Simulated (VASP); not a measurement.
# CoSi (P2_13) in VASP: a series of runs, part 2 of 2

VASP 6.6.1. The steps go on from the part before.

## (4) Single point, PBEsol (atoms displaced along a vibrational mode)

INCAR reads:

```
SYSTEM = CoSi
PREC = Accurate
ENCUT = 520
EDIFF = 1E-7
ISMEAR = 0
SIGMA = 0.15
LREAL = .FALSE.
LASPH = .TRUE.
NELM = 80
ALGO = Normal
ISIF = 2
LWAVE = .FALSE.
LCHARG = .FALSE.
GGA = PS
NBANDS = 36
```

KPOINTS reads:

```
Automatic mesh
0
G
  10 10 10
  0 0 0
```

POSCAR reads:

```
CoSi
1.0
    4.3858255181      0.0000000000      0.0000000000
    0.0000000000      4.3858255181      0.0000000000
    0.0000000000      0.0000000000      4.3858255181
Co Si
4 4
Direct
    0.1594668811      0.1594668811      0.1594668811
    0.3405331189      0.8405331189      0.6594668811
    0.6594668811      0.3405331189      0.8405331189
    0.8405331189      0.6594668811      0.3405331189
    0.8443561851      0.8443561851      0.8443561851
    0.6556438149      0.1556438149      0.3443561851
    0.3443561851      0.6556438149      0.1556438149
    0.1556438149      0.3443561851      0.6556438149
```

Potentials or basis: VASP PAW PBE potentials, release 64 (Co, Si).

Started as:

```
> cat potpaw_PBE.64/Co/POTCAR potpaw_PBE.64/Si/POTCAR > POTCAR
> mpirun -np 1 vasp_std > vasp.out
```

OUTCAR:

```text
SYSTEM = CoSi
   PREC = Accurate
   ENCUT = 520
   EDIFF = 1E-7
   ISMEAR = 0
   LREAL = .FALSE.
   LASPH = .TRUE.
   NELM = 80
   ISIF = 2
   GGA = PS

 ion  position               nearest neighbor table
   1  0.159  0.159  0.159-   6 2.32   7 2.32   8 2.32   7 2.35   6 2.35   8 2.35   5 2.39   2 2.72
                             3 2.72   4 2.72   4 2.72   3 2.72   2 2.72
   2  0.341  0.841  0.659-   5 2.32   7 2.32   8 2.32   8 2.35   5 2.35   7 2.35   6 2.39   4 2.72
                             1 2.72   1 2.72   3 2.72   3 2.72   4 2.72
   3  0.659  0.341  0.841-   5 2.32   6 2.32   8 2.32   5 2.35   8 2.35   6 2.35   7 2.39   4 2.72
                             1 2.72   4 2.72   2 2.72   1 2.72   2 2.72
   4  0.841  0.659  0.341-   5 2.32   6 2.32   7 2.32   7 2.35   6 2.35   5 2.35   8 2.39   3 2.72
                             1 2.72   3 2.72   1 2.72   2 2.72   2 2.72
   5  0.844  0.844  0.844-   2 2.32   3 2.32   4 2.32   3 2.35   2 2.35   4 2.35   1 2.39   6 2.71
                             6 2.71   7 2.71   8 2.71   8 2.71   7 2.71
   6  0.656  0.156  0.344-   1 2.32   3 2.32   4 2.32   4 2.35   1 2.35   3 2.35   2 2.39   7 2.71
                             8 2.71   5 2.71   5 2.71   7 2.71   8 2.71
   7  0.344  0.656  0.156-   1 2.32   2 2.32   4 2.32   1 2.35   4 2.35   2 2.35   3 2.39   6 2.71
                             8 2.71   8 2.71   6 2.71   5 2.71   5 2.71
   8  0.156  0.344  0.656-   1 2.32   2 2.32   3 2.32   3 2.35   2 2.35   1 2.35   4 2.39   6 2.71
                             7 2.71   7 2.71   5 2.71   5 2.71   6 2.71

  LATTYP: Found a simple cubic cell.
 ALAT       =     4.3858255181

  Lattice vectors:

 A1 = (   4.3858255181,   0.0000000000,   0.0000000000)
 A2 = (   0.0000000000,   4.3858255181,   0.0000000000)
 A3 = (   0.0000000000,   0.0000000000,   4.3858255181)

Analysis of symmetry for initial positions (statically):
=====================================================================
 Subroutine PRICEL returns:
 Original cell was already a primitive cell.

 Routine SETGRP: Setting up the symmetry group for a
 simple cubic supercell.

 Subroutine GETGRP returns: Found 12 space group operations
 (whereof  3 operations were pure point group operations)
 out of a pool of 48 trial point group operations.

The static configuration has the point symmetry C_3 .
 The point group associated with its full space group is T   .

Analysis of symmetry for dynamics (positions and initial velocities):
=====================================================================
 Subroutine PRICEL returns:
 Original cell was already a primitive cell.

 Routine SETGRP: Setting up the symmetry group for a
 simple cubic supercell.

 Subroutine GETGRP returns: Found 12 space group operations
 (whereof  3 operations were pure point group operations)
 out of a pool of 48 trial point group operations.

The dynamic configuration has the point symmetry C_3 .
 The point group associated with its full space group is T   .

 Subroutine INISYM returns: Found 12 space group operations
 (whereof  3 operations are pure point group operations),
 and found     1 'primitive' translations

----------------------------------------------------------------------------------------

                                     Primitive cell

  volume of cell :      84.3634

  direct lattice vectors                    reciprocal lattice vectors
[... 82 lines left out ...]
   number of dos      NEDOS =    301   number of ions     NIONS =      8
   total plane-waves  NPLWV =  46656
   dimension x,y,z NGX =    36 NGY =   36 NGZ =   36
   dimension x,y,z NGXF=    72 NGYF=   72 NGZF=   72
   ions per type =               4   4
   NGX,Y,Z   is equivalent  to a cutoff of  13.65, 13.65, 13.65 a.u.
   NGXF,Y,Z  is equivalent  to a cutoff of  27.29, 27.29, 27.29 a.u.
 SYSTEM =  CoSi
   PREC   = accura    normal or accurate (medium, high low for compatibility)
   ISTART =      0    job   : 0-new  1-cont  2-samecut
   ICHARG =      2    charge: 1-file 2-atom 10-const
   ISPIN  =      1    spin polarized calculation?
   LNONCOLLINEAR =      F non collinear calculations
   LSORBIT =      F    spin-orbit coupling
   LASPH  =      T    aspherical Exc in radial PAW
   ENCUT  =  520.0 eV  38.22 Ry    6.18 a.u.   8.15  8.15  8.15*2*pi/ulx,y,z
   NELM   =     80;   NELMIN=  2; NELMDL= -5     # of ELM steps
   EDIFF  = 0.1E-06   stopping-criterion for ELM
   LREAL  =      F    real-space projection
   EDIFFG = 0.1E-05   stopping-criterion for IOM
   NSW    =      0    number of steps for IOM
   IBRION =     -1    ionic relax: 0-MD 1-quasi-New 2-CG
   NFREE  =      0    steps in history (QN), initial steepest desc. (CG)
   ISIF   =      2    stress and relaxation
   ISYM   =      2    0-nonsym 1-usesym 2-fastsym
   POTIM  = 0.5000    time-step for ionic-motion
   TEBEG  =    0.0;   TEEND  =   0.0 temperature during run
   PSTRESS=    0.0 pullay stress
   NELECT =      52.0000    total number of electrons
   NUPDOWN=      -1.0000    fix difference up-down
   EMIN   =  10.00;   EMAX   =-10.00  energy-range for DOS
   EFERMI =   0.00;   METHOD = LEGACY
   ISMEAR =     0;   SIGMA  =   0.15  broadening in eV -4-tet -1-fermi 0-gaus
   EFERMI_NEDOS =   21; number of points for ismear=-14 and -15
   IALGO  =     38    algorithm
   IMIX   =      4    mixing-type and parameters
     AMIX     =   0.40;   BMIX     =  1.00
     AMIX_MAG =   1.60;   BMIX_MAG =  1.00
  volume/ion in A,a.u.               =      10.55        71.16
  Fermi-wavevector in a.u.,A,eV,Ry     =   1.393236  2.632834 26.410347  1.941106
  Thomas-Fermi vector in A             =   2.516901
   LORBIT       =      0    0 simple, 1 ext, 2 COOP (PROOUT), +10 PAW based schemes
   GGA     = PS    functional components
   LHFCALC =     F    Hartree Fock is set to
   AEXX    =    0.0000 exact exchange contribution
   IVDW    =     0    specifies the selected vdW correction
   LEPSILON=     F    determine dielectric tensor
   LRPA    =     F    only Hartree local field effects (RPA)
 non-spin polarized calculation
 Gauss-broadening in eV      SIGMA  =   0.15
  energy-cutoff  :      520.00
  volume of cell :       84.36
 maximum number of plane-waves:      2301
 NGX is ok and might be reduce to    36
   NGX = 17   NGY = 17   NGZ = 17

 number of electron      51.9999987 magnetization

 Free energy of the ion-electron system (eV)
  ---------------------------------------------------
  ext. energy  EPLUGINS =         0.00000000
  ---------------------------------------------------
  free energy    TOTEN  =       -59.62012800 eV

  energy without entropy =      -59.60518363  energy(sigma->0) =      -59.61265581

 E-fermi :  12.3884     XC(G=0): -13.1299

 val. band max:       12.3598455640   @ k =   0.0000   0.0000   0.0000
 cond. band min:      12.4131997991   @ k =   0.4000   0.4000   0.4000
 fundamental gap:      0.0533542351
 Fermi energy:        12.3884402966

 k-point     1 :       0.0000    0.0000    0.0000
  band No.  band energies     occupation
      1      -1.4587      2.00000
      2       4.1294      2.00000
      3       4.1294      2.00000
      4       4.1294      2.00000
      5       6.7856      2.00000
      6       6.7856      2.00000
[... 925 lines left out ...]
     35      17.1569      0.00000
     36      18.6368      0.00000

 [... further k-points ...]

------------------------ aborting loop because EDIFF is reached ----------------------------------------

  FORCE on cell =-STRESS in cart. coord.  units (eV):
  Direction    XX          YY          ZZ          XY          YZ          ZX
  --------------------------------------------------------------------------------------
  -------------------------------------------------------------------------------------
  Total        0.1365867      0.1365867      0.1365867     -0.0000000     -0.0000000     -0.0000000
  in kB        2.5939701      2.5939701      2.5939701     -0.0000000     -0.0000000     -0.0000000
  external PRESSURE =       2.5939701 kB  Pullay stress =       0.0000000 kB

 VOLUME and BASIS-vectors are now :
 -----------------------------------------------------------------------------
  energy-cutoff  :      520.00
  volume of cell :       84.36
      direct lattice vectors                 reciprocal lattice vectors
     4.385825518  0.000000000  0.000000000     0.228007246  0.000000000  0.000000000
     0.000000000  4.385825518  0.000000000     0.000000000  0.228007246  0.000000000
     0.000000000  0.000000000  4.385825518     0.000000000  0.000000000  0.228007246

 POSITION                                       TOTAL-FORCE (eV/Angst)
 -----------------------------------------------------------------------------------
      0.69939      0.69939      0.69939        -0.608092     -0.608092     -0.608092
      1.49352      3.68643      2.89231         0.608092      0.608092     -0.608092
      2.89231      1.49352      3.68643        -0.608092      0.608092      0.608092
      3.68643      2.89231      1.49352         0.608092     -0.608092      0.608092
      3.70320      3.70320      3.70320        -0.085632     -0.085632     -0.085632
      2.87554      0.68263      1.51029         0.085632      0.085632     -0.085632
      1.51029      2.87554      0.68263        -0.085632      0.085632      0.085632
      0.68263      1.51029      2.87554         0.085632     -0.085632      0.085632
 -----------------------------------------------------------------------------------
    total drift:                                0.000000      0.000000      0.000000

  FREE ENERGIE OF THE ION-ELECTRON SYSTEM (eV)
  ---------------------------------------------------
  free  energy   TOTEN  =       -59.6201279961 eV

  energy  without entropy=      -59.6051836288  energy(sigma->0) =      -59.61265581
```

It took 2.6 min on 1 thread of AMD EPYC 9R45 (Zen 5), shared host; peak memory 0.29 GiB.

What came out:

| Property | Result |
| --- | --- |
| Free energy | -59.6201 eV |
| Pressure | 0.3 GPa |
| Largest force | 1.053 eV/Å |
| Band gap on the k mesh | zero (bands 26 and 27 overlap by 0.24 eV) |

Forces in eV/Å, atoms in the order of the input:
```
Co  -0.608 -0.608 -0.608
Co   0.608  0.608 -0.608
Co  -0.608  0.608  0.608
Co   0.608 -0.608  0.608
Si  -0.086 -0.086 -0.086
Si   0.086  0.086 -0.086
Si  -0.086  0.086  0.086
Si   0.086 -0.086  0.086
```

Levels at points of the mesh, in eV from the Fermi level:
```csv
k point,band 24,band 25,band 26,band 27,band 28,band 29
"(0.00, 0.00, 0.00)",-0.83,-0.03,-0.03,-0.03,2.70,2.70
"(0.50, 0.00, 0.00)",-0.65,-0.52,-0.52,1.07,1.07,1.67
"(0.50, 0.50, 0.00)",-0.98,-0.05,-0.05,0.67,0.67,2.17
"(0.50, 0.50, 0.50)",-1.28,-0.26,-0.26,-0.26,-0.26,5.80
```

Caveat: the cell differs from its parent crystal (atoms displaced along a vibrational mode); the PAW data sets were made with another functional, which shifts forces and pressure a little; the run has no spin polarisation. Spin polarisation is off, so any magnetic state and its effect on volume and gap are missing.

## (5) Overview

```csv
cell,gap on the mesh (eV),pressure (GPa),largest force (eV/Å)
"as given, atomic positions A",none,-0.2,0.56
"as given, atomic positions B",none,0.9,0.27
"as given, atomic positions C",none,0.3,1.05
```

Alike in all rows: task single point; level PBEsol; potentials or basis VASP PAW PBE potentials, release 64 (Co, Si); no spin polarisation; k mesh 10 × 10 × 10; cutoff (eV) 520; smearing gaussian 0.15 eV.

Caveats: the PAW data sets were made with another functional, which shifts forces and pressure a little; the run has no spin polarisation.

Total energies depend on the potentials used, so only differences within one code and one set of settings carry meaning.

The gap in the log of VASP goes by the Fermi energy; the results here count the filled bands.